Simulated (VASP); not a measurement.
# SiC (F-43m) in VASP: settings compared, part 3 of 3

VASP 6.6.1. Earlier steps stand in the parts before.

### Step 4. G0W0 quasiparticle levels, r2SCAN

The input, POSCAR:

```
SiC
1.0
    0.0000000000      2.1780523476      2.1780523476
    2.1780523476      0.0000000000      2.1780523476
    2.1780523476      2.1780523476      0.0000000000
Si C
1 1
Direct
    0.0000000000      0.0000000000      0.0000000000
    0.2500000000      0.2500000000      0.2500000000
```

The input, INCAR.step1:

```
PREC = Accurate
ENCUT = 500
EDIFF = 1E-8
ISMEAR = 0
SIGMA = 0.01
LREAL = False
LASPH = True
NELM = 60
ALGO = Normal
LWAVE = True
LCHARG = False
METAGGA = R2SCAN
LMIXTAU = True
```

The input, INCAR.step2:

```
PREC = Accurate
ENCUT = 500
EDIFF = 1E-8
ISMEAR = 0
SIGMA = 0.01
LREAL = False
LASPH = True
NELM = 1
ALGO = Exact
LWAVE = True
LCHARG = False
METAGGA = R2SCAN
LMIXTAU = True
NBANDS = 34
LOPTICS = True
ISTART = 1
```

The input, INCAR.step3:

```
PREC = Accurate
ENCUT = 500
EDIFF = 1E-8
ISMEAR = 0
SIGMA = 0.01
LREAL = False
LASPH = True
ALGO = EVGW0
LWAVE = False
LCHARG = False
METAGGA = R2SCAN
LMIXTAU = True
NELMGW = 1
NBANDS = 34
ENCUTGW = 150.0
NOMEGA = 48
PRECFOCK = Fast
ISTART = 1
NBANDSGW = 12
```

The input, KPOINTS:

```
regular mesh
0
Gamma
  6 6 6
```

Potentials or basis: VASP PAW PBE potentials, release 64 (Si_GW, C_GW).

On the command line:

```console
> cat potpaw_PBE.64/Si_GW/POTCAR potpaw_PBE.64/C_GW/POTCAR > POTCAR
> cp INCAR.step1 INCAR
> mpirun -np 1 vasp_std > vasp.out
> cp INCAR.step2 INCAR
> mpirun -np 1 vasp_std > vasp.out
> cp INCAR.step3 INCAR
> mpirun -np 1 vasp_std > vasp.out
```

OUTCAR:

```text
PREC = Accurate
   ENCUT = 500
   EDIFF = 1E-8
   ISMEAR = 0
   LREAL = False
   LASPH = True
   METAGGA = R2SCAN
   NELMGW = 1
   ENCUTGW = 150.0
   PRECFOCK = Fast
   ISTART = 1

 ion  position               nearest neighbor table
   1  0.000  0.000  0.000-   2 1.89   2 1.89   2 1.89   2 1.89
   2  0.250  0.250  0.250-   1 1.89   1 1.89   1 1.89   1 1.89

  LATTYP: Found a face centered cubic cell.
 ALAT       =     4.3561046952

  Lattice vectors:

 A1 = (   0.0000000000,   2.1780523476,   2.1780523476)
 A2 = (   2.1780523476,   0.0000000000,   2.1780523476)
 A3 = (   2.1780523476,   2.1780523476,   0.0000000000)

Analysis of symmetry for initial positions (statically):
=====================================================================
 Subroutine PRICEL returns:
 Original cell was already a primitive cell.

 Routine SETGRP: Setting up the symmetry group for a
 face centered cubic supercell.

 Subroutine GETGRP returns: Found 24 space group operations
 (whereof 24 operations were pure point group operations)
 out of a pool of 48 trial point group operations.

The static configuration has the point symmetry T_d .

Analysis of symmetry for dynamics (positions and initial velocities):
=====================================================================
 Subroutine PRICEL returns:
 Original cell was already a primitive cell.

 Routine SETGRP: Setting up the symmetry group for a
 face centered cubic supercell.

 Subroutine GETGRP returns: Found 24 space group operations
 (whereof 24 operations were pure point group operations)
 out of a pool of 48 trial point group operations.

The dynamic configuration has the point symmetry T_d .

 Subroutine INISYM returns: Found 24 space group operations
 (whereof 24 operations are pure point group operations),
 and found     1 'primitive' translations

----------------------------------------------------------------------------------------

                                     Primitive cell

  volume of cell :      20.6650

  direct lattice vectors                    reciprocal lattice vectors
     0.000000000  2.178052348  2.178052348    -0.229562894  0.229562894  0.229562894
     2.178052348  0.000000000  2.178052348     0.229562894 -0.229562894  0.229562894
     2.178052348  2.178052348  0.000000000     0.229562894  0.229562894 -0.229562894

  length of vectors
     3.080231170  3.080231170  3.080231170     0.397614596  0.397614596  0.397614596

  position of ions in fractional coordinates (direct lattice)
     0.000000000  0.000000000  0.000000000
     0.250000000  0.250000000  0.250000000

  ion indices of the primitive-cell ions
   primitive index   ion index
                 1           1
                 2           2

----------------------------------------------------------------------------------------

 KPOINTS: regular mesh

Automatic generation of k-mesh.
 Grid dimensions read from file:
 generate k-points for:    6    6    6

 Generating k-lattice:

  Cartesian coordinates                     Fractional coordinates (reciprocal lattice)
    -0.038260482  0.038260482  0.038260482     0.166666667  0.000000000  0.000000000
     0.038260482 -0.038260482  0.038260482     0.000000000  0.166666667  0.000000000
     0.038260482  0.038260482 -0.038260482     0.000000000  0.000000000  0.166666667

  Length of vectors
     0.066269099  0.066269099  0.066269099

  Shift w.r.t. Gamma in fractional coordinates (k-lattice)
     0.000000000  0.000000000  0.000000000

 Subroutine IBZKPT returns following result:
 ===========================================

 Found     16 irreducible k-points:

 Following reciprocal coordinates:
            Coordinates               Weight
  0.000000  0.000000  0.000000      1.000000
  0.166667  0.000000  0.000000      8.000000
  0.333333  0.000000  0.000000      8.000000
  0.500000  0.000000  0.000000      4.000000
  0.166667  0.166667  0.000000      6.000000
  0.333333  0.166667  0.000000     24.000000
[... 8 lines left out ...]
 -0.333333  0.333333  0.166667     24.000000
 -0.333333  0.500000  0.166667     12.000000
   k-points           NKPTS =     16   k-points in BZ     NKDIM =    216   number of bands    NBANDS=     34
   number of dos      NEDOS =    301   number of ions     NIONS =      2
   total plane-waves  NPLWV =  13824
   dimension x,y,z NGX =    24 NGY =   24 NGZ =   24
   dimension x,y,z NGXF=    48 NGYF=   48 NGZF=   48
   ions per type =               1   1
   NGX,Y,Z   is equivalent  to a cutoff of  12.95, 12.95, 12.95 a.u.
   NGXF,Y,Z  is equivalent  to a cutoff of  25.91, 25.91, 25.91 a.u.
 SYSTEM =  unknown system
   PREC   = accura    normal or accurate (medium, high low for compatibility)
   ISTART =      1    job   : 0-new  1-cont  2-samecut
   ICHARG =      0    charge: 1-file 2-atom 10-const
   ISPIN  =      1    spin polarized calculation?
   LNONCOLLINEAR =      F non collinear calculations
   LSORBIT =      F    spin-orbit coupling
   LASPH  =      T    aspherical Exc in radial PAW
   ENCUT  =  500.0 eV  36.75 Ry    6.06 a.u.   5.62  5.62  5.62*2*pi/ulx,y,z
   NELM   =     60;   NELMIN=  2; NELMDL=  0     # of ELM steps
   EDIFF  = 0.1E-07   stopping-criterion for ELM
   LREAL  =      F    real-space projection
   EDIFFG = 0.1E-06   stopping-criterion for IOM
   NSW    =      0    number of steps for IOM
   IBRION =     -1    ionic relax: 0-MD 1-quasi-New 2-CG
   NFREE  =      0    steps in history (QN), initial steepest desc. (CG)
   ISIF   =      0    stress and relaxation
   ISYM   =      3    0-nonsym 1-usesym 2-fastsym
   POTIM  = 0.5000    time-step for ionic-motion
   TEBEG  =    0.0;   TEEND  =   0.0 temperature during run
   PSTRESS=    0.0 pullay stress
   NELECT =       8.0000    total number of electrons
   NUPDOWN=      -1.0000    fix difference up-down
   EMIN   =  10.00;   EMAX   =-10.00  energy-range for DOS
   EFERMI =   0.00;   METHOD = LEGACY
   ISMEAR =     0;   SIGMA  =   0.01  broadening in eV -4-tet -1-fermi 0-gaus
   EFERMI_NEDOS =   21; number of points for ismear=-14 and -15
   IALGO  =     38    algorithm
   IMIX   =      4    mixing-type and parameters
     AMIX     =   0.40;   BMIX     =  1.00
     AMIX_MAG =   1.60;   BMIX_MAG =  1.00
  volume/ion in A,a.u.               =      10.33        69.73
  Fermi-wavevector in a.u.,A,eV,Ry     =   1.193145  2.254717 19.369182  1.423595
  Thomas-Fermi vector in A             =   2.329166
   LORBIT       =      0    0 simple, 1 ext, 2 COOP (PROOUT), +10 PAW based schemes
   METAGGA = R2SCAN    functional components
   LHFCALC =     T    Hartree Fock is set to
   PRECFOCK=fast      Normal, Fast or Accurate (Low or Medium for compatibility)
   ENCUT4O =  -1.0   cutoff for four orbital integrals eV
   NKREDX  =     1    reduce k-point grid by
   NKREDY  =     1    reduce k-point grid by
   NKREDZ  =     1    reduce k-point grid by
   AEXX    =    1.0000 exact exchange contribution
   HFSCREEN=    0.0000 screening length (either q_TF or 0.3 A-1)
   HFSCREENC=   0.0000 screening length for correlation (either q_TF or 0.3 A-1)
   ENCUTFOCK=  -1.0 apply spherical cutoff to Coloumb kernel
   IVDW    =     0    specifies the selected vdW correction
   LEPSILON=     F    determine dielectric tensor
   LRPA    =     F    only Hartree local field effects (RPA)
   LRPAFORCE           =     F    calculate RPA forces
   ENCUTGW             = 150.0    cutoff for response function in eV
   ENCUTGWSOFT         = 120.0    soft cutoff for Coulomb kernel in GW response function in eV
   ENCUTLF             =  -1.0    cutoff for local field effects
   NELMGW              =     1    number of iterations in solving QP/BSE equation
   NELMHF              =     1    number of iterations in the inner HF iteration
   NKREDLFX            =     1    NKREDLFY  =   1   NKREDLFZ  =   1
 non-spin polarized calculation
 Gauss-broadening in eV      SIGMA  =   0.01
  energy-cutoff  :      500.00
  volume of cell :       20.66
 maximum number of plane-waves:       544
 NGX is ok and might be reduce to    24
  NGX = 14; NGY = 14; NGZ = 14
   NGX = 11   NGY = 11   NGZ = 11
 maximum number of plane-waves:        92
 NGX is ok and might be reduce to    14

 QP shifts <psi_nk| G(iteration)W_0 |psi_nk>: iteration 1
 for sc-GW calculations column KS-energies equals QP-energies in previous step
 and V_xc(KS)=  KS-energies - (<T + V_ion + V_H > + <T+V_H+V_ion>^1  + <V_x>^1)

 k-point   1 :       0.0000    0.0000    0.0000
  band No.  KS-energies  QP-energies   sigma(KS)   V_xc(KS)     V^pw_x(r,r')   Z            occupation Imag(sigma)

      1      -8.5381      -8.8170     -14.1482     -13.7685     -21.8177       0.7348       2.0000       1.4461
      2       7.6576       7.5053     -15.1761     -14.9858     -17.5001       0.8006       2.0000       0.0651
      3       7.6576       7.5053     -15.1761     -14.9858     -17.5001       0.8006       2.0000       0.0651
      4       7.6576       7.5053     -15.1761     -14.9858     -17.5001       0.8006       2.0000       0.0651
      5      14.4989      15.1112     -11.8876     -12.6602      -7.2574       0.7925       0.0000      -0.1150
      6      15.5074      16.1516     -10.2982     -11.0990      -5.7387       0.8045       0.0000      -0.1079
      7      15.5074      16.1516     -10.2982     -11.0990      -5.7387       0.8045       0.0000      -0.1079
      8      15.5074      16.1516     -10.2982     -11.0990      -5.7387       0.8045       0.0000      -0.1079
      9      22.8542      23.5465      -9.9978     -10.8682      -4.5425       0.7954       0.0000      -0.2870
     10      22.8542      23.5465      -9.9978     -10.8682      -4.5425       0.7954       0.0000      -0.2870
     11      25.3957      25.1257      -8.9270      -8.5839      -2.8371       0.7870       0.0000      -0.4615
     12      26.0375      26.0007      -9.3131      -9.2668      -2.9302       0.7929       0.0000      -0.7818
[... 228 lines left out ...]
      1      -3.2844      -3.3418     -15.4861     -15.4080     -22.0469       0.7355       2.0000       0.7193
      2       0.1274      -0.3519     -13.7085     -13.0691     -18.0862       0.7497       2.0000       0.2897
      3       2.9735       2.5453     -13.7910     -13.2364     -17.1536       0.7720       2.0000       0.1385
      4       3.1450       2.6998     -13.4132     -12.8397     -16.5139       0.7762       2.0000       0.1258
      5      12.1024      12.6053     -10.6847     -11.3038      -6.7589       0.8122       0.0000      -0.0861
      6      15.3479      15.9463     -10.4600     -11.1991      -6.0197       0.8096       0.0000      -0.1032
      7      19.2852      19.7930     -10.6218     -11.2775      -4.8785       0.7745       0.0000      -0.2535
      8      20.7797      21.4336     -11.3023     -12.1437      -5.6635       0.7772       0.0000      -0.2602
      9      22.9384      23.3996     -11.2840     -11.8961      -4.5453       0.7534       0.0000      -0.4736
     10      26.4939      26.8103     -10.4801     -10.8895      -3.8093       0.7730       0.0000      -0.6558
     11      29.9952      30.6876     -11.2988     -12.1940      -4.5525       0.7735       0.0000      -0.8526
     12      32.9450      33.3595     -10.9771     -11.5075      -4.0459       0.7816       0.0000      -1.2189
```

It took 5.4 min on 1 thread of AMD EPYC 7R13, shared host; peak memory 0.22 GiB.

What came out:

| Property | Result |
| --- | --- |
| Band gap on the k mesh, mean-field level | 1.72 eV, indirect (least direct gap 5.06 eV) |
| Quasiparticle gap | 2.22 eV |
| Least direct quasiparticle gap | 5.78 eV |

Caveat: bands, screening cutoff and mesh are small and nothing is extrapolated, so the quasiparticle values aren't converged. A k mesh can miss the band edges.
